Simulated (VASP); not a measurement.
# Ru (Im-3m) in VASP: single point with PBE

Aim: the single point of Ru with PBE.

Everything below comes from runs of VASP 6.6.1. Logs are shortened: lines on timing, memory, paths and dates and some standing lists are left out, and cuts for length are marked.

### 1 The cell of the first run

Symmetry: Im-3m, No. 229, cubic system. Conventional cell: a = 2.982 Å, b = 2.982 Å, c = 2.982 Å, α = 90.00°, β = 90.00°, γ = 90.00°. Ru (site symmetry m-3m) has 14 Ru at 2.58 to 2.98 Å within 3.4 Å.

This isn't the form of Ru at room conditions, which is hcp.

### 2 Single point, PBE

Input file INCAR:

```
ALGO = Normal
EDIFF = 1E-6
ENCUT = 500
GGA = PE
GGA_COMPAT = False
ISIF = 2
ISMEAR = 0
LASPH = True
LCHARG = False
LREAL = False
LWAVE = False
NBANDS = 13
NELM = 120
PREC = Accurate
SIGMA = 0.1
```

Input file KPOINTS:

```
k-points
0
Gamma
  8 8 8
```

Input file POSCAR:

```
Ru
1.0
   -1.4909806600      1.4909806600      1.4909806600
    1.4909806600     -1.4909806600      1.4909806600
    1.4909806600      1.4909806600     -1.4909806600
Ru
1
Direct
    0.0000000000      0.0000000000      0.0000000000
```

Potentials or basis: VASP PAW PBE potentials, release 64 (Ru_pv).

Launch:

```console
> cat potpaw_PBE.64/Ru_pv/POTCAR > POTCAR
> mpirun -np 1 vasp_std > vasp.out
```

OUTCAR:

```text
EDIFF = 1E-6
   ENCUT = 500
   GGA = PE
   ISIF = 2
   ISMEAR = 0
   LASPH = True
   LREAL = False
   NELM = 120
   PREC = Accurate

 ion  position               nearest neighbor table
   1  0.000  0.000  0.000-

  LATTYP: Found a body centered cubic cell.
 ALAT       =     2.9819613200

  Lattice vectors:

 A1 = (  -1.4909806600,   1.4909806600,   1.4909806600)
 A2 = (   1.4909806600,  -1.4909806600,   1.4909806600)
 A3 = (   1.4909806600,   1.4909806600,  -1.4909806600)

Analysis of symmetry for initial positions (statically):
=====================================================================
 Subroutine PRICEL returns:
 Original cell was already a primitive cell.

 Routine SETGRP: Setting up the symmetry group for a
 body centered cubic supercell.

 Subroutine GETGRP returns: Found 48 space group operations
 (whereof 48 operations were pure point group operations)
 out of a pool of 48 trial point group operations.

The static configuration has the point symmetry O_h .

Analysis of symmetry for dynamics (positions and initial velocities):
=====================================================================
 Subroutine PRICEL returns:
 Original cell was already a primitive cell.

 Routine SETGRP: Setting up the symmetry group for a
 body centered cubic supercell.

 Subroutine GETGRP returns: Found 48 space group operations
 (whereof 48 operations were pure point group operations)
 out of a pool of 48 trial point group operations.

The dynamic configuration has the point symmetry O_h .

 Subroutine INISYM returns: Found 48 space group operations
 (whereof 48 operations are pure point group operations),
 and found     1 'primitive' translations

----------------------------------------------------------------------------------------

                                     Primitive cell

  volume of cell :      13.2579

  direct lattice vectors                    reciprocal lattice vectors
    -1.490980660  1.490980660  1.490980660     0.000000000  0.335349756  0.335349756
     1.490980660 -1.490980660  1.490980660     0.335349756  0.000000000  0.335349756
     1.490980660  1.490980660 -1.490980660     0.335349756  0.335349756  0.000000000

  length of vectors
     2.582454256  2.582454256  2.582454256     0.474256173  0.474256173  0.474256173

  position of ions in fractional coordinates (direct lattice)
     0.000000000  0.000000000  0.000000000

  ion indices of the primitive-cell ions
   primitive index   ion index
                 1           1

----------------------------------------------------------------------------------------

 KPOINTS: k-points

Automatic generation of k-mesh.
 Grid dimensions read from file:
 generate k-points for:    8    8    8

 Generating k-lattice:

  Cartesian coordinates                     Fractional coordinates (reciprocal lattice)
     0.000000000  0.041918719  0.041918719     0.125000000  0.000000000  0.000000000
     0.041918719  0.000000000  0.041918719     0.000000000  0.125000000  0.000000000
     0.041918719  0.041918719  0.000000000     0.000000000  0.000000000  0.125000000

  Length of vectors
     0.059282022  0.059282022  0.059282022

  Shift w.r.t. Gamma in fractional coordinates (k-lattice)
     0.000000000  0.000000000  0.000000000

 Subroutine IBZKPT returns following result:
 ===========================================

 Found     29 irreducible k-points:

 Following reciprocal coordinates:
            Coordinates               Weight
  0.000000  0.000000  0.000000      1.000000
  0.125000  0.000000  0.000000     12.000000
  0.250000  0.000000  0.000000     12.000000
  0.375000  0.000000  0.000000     12.000000
  0.500000  0.000000  0.000000      6.000000
  0.125000  0.125000  0.000000     24.000000
[... 16 lines left out ...]
 -0.250000  0.250000  0.250000      6.000000
 -0.375000  0.375000  0.250000     24.000000
 [... further k-points ...]
   k-points           NKPTS =     29   k-points in BZ     NKDIM =     29   number of bands    NBANDS=     13
   number of dos      NEDOS =    301   number of ions     NIONS =      1
   total plane-waves  NPLWV =   8000
   dimension x,y,z NGX =    20 NGY =   20 NGZ =   20
   dimension x,y,z NGXF=    40 NGYF=   40 NGZF=   40
   ions per type =               1
   NGX,Y,Z   is equivalent  to a cutoff of  12.88, 12.88, 12.88 a.u.
   NGXF,Y,Z  is equivalent  to a cutoff of  25.75, 25.75, 25.75 a.u.
 SYSTEM =  unknown system
   PREC   = accura    normal or accurate (medium, high low for compatibility)
   ISTART =      0    job   : 0-new  1-cont  2-samecut
   ICHARG =      2    charge: 1-file 2-atom 10-const
   ISPIN  =      1    spin polarized calculation?
   LNONCOLLINEAR =      F non collinear calculations
   LSORBIT =      F    spin-orbit coupling
   LASPH  =      T    aspherical Exc in radial PAW
   ENCUT  =  500.0 eV  36.75 Ry    6.06 a.u.   4.71  4.71  4.71*2*pi/ulx,y,z
   NELM   =    120;   NELMIN=  2; NELMDL= -5     # of ELM steps
   EDIFF  = 0.1E-05   stopping-criterion for ELM
   LREAL  =      F    real-space projection
   EDIFFG = 0.1E-04   stopping-criterion for IOM
   NSW    =      0    number of steps for IOM
   IBRION =     -1    ionic relax: 0-MD 1-quasi-New 2-CG
   NFREE  =      0    steps in history (QN), initial steepest desc. (CG)
   ISIF   =      2    stress and relaxation
   ISYM   =      2    0-nonsym 1-usesym 2-fastsym
   POTIM  = 0.5000    time-step for ionic-motion
   TEBEG  =    0.0;   TEEND  =   0.0 temperature during run
   PSTRESS=    0.0 pullay stress
   NELECT =      14.0000    total number of electrons
   NUPDOWN=      -1.0000    fix difference up-down
   EMIN   =  10.00;   EMAX   =-10.00  energy-range for DOS
   EFERMI =   0.00;   METHOD = LEGACY
   ISMEAR =     0;   SIGMA  =   0.10  broadening in eV -4-tet -1-fermi 0-gaus
   EFERMI_NEDOS =   21; number of points for ismear=-14 and -15
   IALGO  =     38    algorithm
   IMIX   =      4    mixing-type and parameters
     AMIX     =   0.40;   BMIX     =  1.00
     AMIX_MAG =   1.60;   BMIX_MAG =  1.00
  volume/ion in A,a.u.               =      13.26        89.47
  Fermi-wavevector in a.u.,A,eV,Ry     =   1.667089  3.150342 37.813126  2.779186
  Thomas-Fermi vector in A             =   2.753172
   LORBIT       =      0    0 simple, 1 ext, 2 COOP (PROOUT), +10 PAW based schemes
   GGA     = PE    functional components
   LHFCALC =     F    Hartree Fock is set to
   AEXX    =    0.0000 exact exchange contribution
   IVDW    =     0    specifies the selected vdW correction
   LEPSILON=     F    determine dielectric tensor
   LRPA    =     F    only Hartree local field effects (RPA)
 non-spin polarized calculation
 Gauss-broadening in eV      SIGMA  =   0.10
  energy-cutoff  :      500.00
  volume of cell :       13.26
 maximum number of plane-waves:       370
   NGX =  9   NGY =  9   NGZ =  9

 number of electron      13.9999997 magnetization

 Free energy of the ion-electron system (eV)
  ---------------------------------------------------
  ext. energy  EPLUGINS =         0.00000000
  ---------------------------------------------------
  free energy    TOTEN  =        -8.57241843 eV

  energy without entropy =       -8.56394380  energy(sigma->0) =       -8.56818111

 E-fermi :  13.4977     XC(G=0): -14.2564

 val. band max:       13.4903065378   @ k =   0.2500   0.0000   0.0000
 cond. band min:      13.5954824378   @ k =   0.1250   0.1250   0.0000
 fundamental gap:      0.1051759000
 Fermi energy:        13.4977121585

 k-point     1 :       0.0000    0.0000    0.0000
  band No.  band energies     occupation
      1     -29.1375      2.00000
      2     -29.1375      2.00000
      3     -29.1375      2.00000
      4       5.1486      2.00000
      5      10.4206      2.00000
      6      10.4206      2.00000
      7      10.4206      2.00000
      8      13.3404      1.97388
      9      13.3404      1.97388
     10      23.9158      0.00000
     11      30.6366      0.00000
     12      30.6366      0.00000
     13      30.6366      0.00000

 k-point     2 :       0.1250    0.0000    0.0000
  band No.  band energies     occupation
      1     -29.3176      2.00000
      2     -29.1947      2.00000
      3     -29.1383      2.00000
      4       5.8390      2.00000
      5      10.0964      2.00000
      6      10.3827      2.00000
      7      11.0455      2.00000
      8      12.9766      2.00000
      9      13.3648      1.93982
     10      23.9154      0.00000
     11      30.9385      0.00000
     12      31.3345      0.00000
     13      31.7557      0.00000

 k-point     3 :       0.2500    0.0000    0.0000
  band No.  band energies     occupation
      1     -29.7391      2.00000
      2     -29.3308      2.00000
      3     -29.1403      2.00000
      4       7.1262      2.00000
      5       9.3906      2.00000
      6      10.5844      2.00000
      7      12.7570      2.00000
      8      12.8432      2.00000
      9      13.4903      1.08341
     10      23.9154      0.00000
     11      30.1187      0.00000
     12      30.4296      0.00000
     13      34.7184      0.00000

 k-point     4 :       0.3750    0.0000    0.0000
  band No.  band energies     occupation
      1     -30.1436      2.00000
      2     -29.4643      2.00000
      3     -29.1424      2.00000
      4       7.1018      2.00000
      5       8.7685      2.00000
      6      12.6098      2.00000
      7      13.3823      1.89728
      8      13.7219      0.00152
      9      14.9335      0.00000
     10      23.9146      0.00000
     11      26.6874      0.00000
     12      28.0538      0.00000
     13      34.5060      0.00000

 k-point     5 :       0.5000    0.0000    0.0000
  band No.  band energies     occupation
      1     -30.3066      2.00000
      2     -29.5189      2.00000
      3     -29.1433      2.00000
      4       6.8438      2.00000
      5       8.5301      2.00000
      6      13.3366      1.97731
      7      13.8555      0.00000
      8      14.6887      0.00000
      9      16.0873      0.00000
     10      23.9084      0.00000
     11      24.3687      0.00000
     12      27.1366      0.00000
     13      32.4281      0.00000
[... 257 lines left out ...]
 k-point    22 :       0.2500    0.2500    0.2500
  band No.  band energies     occupation
      1     -29.7234      2.00000
      2     -29.7234      2.00000
      3     -29.7234      2.00000
      4       9.4100      2.00000
      5       9.4100      2.00000
      6       9.4100      2.00000
      7      13.9544      0.00000
      8      13.9544      0.00000
      9      23.6369      0.00000
     10      23.9338      0.00000
     11      24.7652      0.00000
     12      24.7652      0.00000
     13      24.7652      0.00000

 k-point    23 :      -0.2500    0.2500    0.2500
  band No.  band energies     occupation
      1     -29.7592      2.00000
      2     -29.5395      2.00000
      3     -29.5395      2.00000
      4       8.6258      2.00000
      5       9.4409      2.00000
      6      11.2675      2.00000
      7      11.2675      2.00000
      8      12.5919      2.00000
      9      15.4325      0.00000
     10      23.9153      0.00000
     11      30.4134      0.00000
     12      32.4326      0.00000
     13      32.8206      0.00000

 k-point    24 :      -0.3750    0.3750    0.2500
  band No.  band energies     occupation
      1     -30.0086      2.00000
      2     -29.6833      2.00000
      3     -29.5723      2.00000
      4       8.2129      2.00000
      5       8.8046      2.00000
      6      11.2620      2.00000
      7      12.1198      2.00000
      8      14.4794      0.00000
      9      17.6344      0.00000
     10      23.9152      0.00000
     11      27.5000      0.00000
     12      29.8652      0.00000
     13      31.3883      0.00000

 [... further k-points ...]

------------------------ aborting loop because EDIFF is reached ----------------------------------------

  FORCE on cell =-STRESS in cart. coord.  units (eV):
  Direction    XX          YY          ZZ          XY          YZ          ZX
  --------------------------------------------------------------------------------------
  -------------------------------------------------------------------------------------
  Total        1.9125317      1.9125317      1.9125317     -0.0000000     -0.0000000     -0.0000000
  in kB      231.1230172    231.1230172    231.1230172     -0.0000000     -0.0000000     -0.0000000
  external PRESSURE =     231.1230172 kB  Pullay stress =       0.0000000 kB

 VOLUME and BASIS-vectors are now :
 -----------------------------------------------------------------------------
  energy-cutoff  :      500.00
  volume of cell :       13.26
      direct lattice vectors                 reciprocal lattice vectors
    -1.490980660  1.490980660  1.490980660     0.000000000  0.335349756  0.335349756
     1.490980660 -1.490980660  1.490980660     0.335349756  0.000000000  0.335349756
     1.490980660  1.490980660 -1.490980660     0.335349756  0.335349756  0.000000000

 POSITION                                       TOTAL-FORCE (eV/Angst)
 -----------------------------------------------------------------------------------
      0.00000      0.00000      0.00000         0.000000     -0.000000      0.000000
 -----------------------------------------------------------------------------------
    total drift:                                0.000000     -0.000000      0.000000

  FREE ENERGIE OF THE ION-ELECTRON SYSTEM (eV)
  ---------------------------------------------------
  free  energy   TOTEN  =        -8.5724184260 eV

  energy  without entropy=       -8.5639437964  energy(sigma->0) =       -8.56818111
```

Wall time 4.5 s (1 thread of Intel Xeon 8481C, shared host); peak memory 0.12 GiB.

What came out:

| Property | Result |
| --- | --- |
| Free energy | -8.5724 eV |
| Pressure | 23.1 GPa |
| Band gap on the k mesh | zero (bands 7 and 8 overlap by 3.41 eV) |

Caveat: the k points lie up to 0.37 Å⁻¹ apart, too coarse for converged energies and pressures of a metal.

The gap in the log of VASP goes by the Fermi energy; the results here count the filled bands.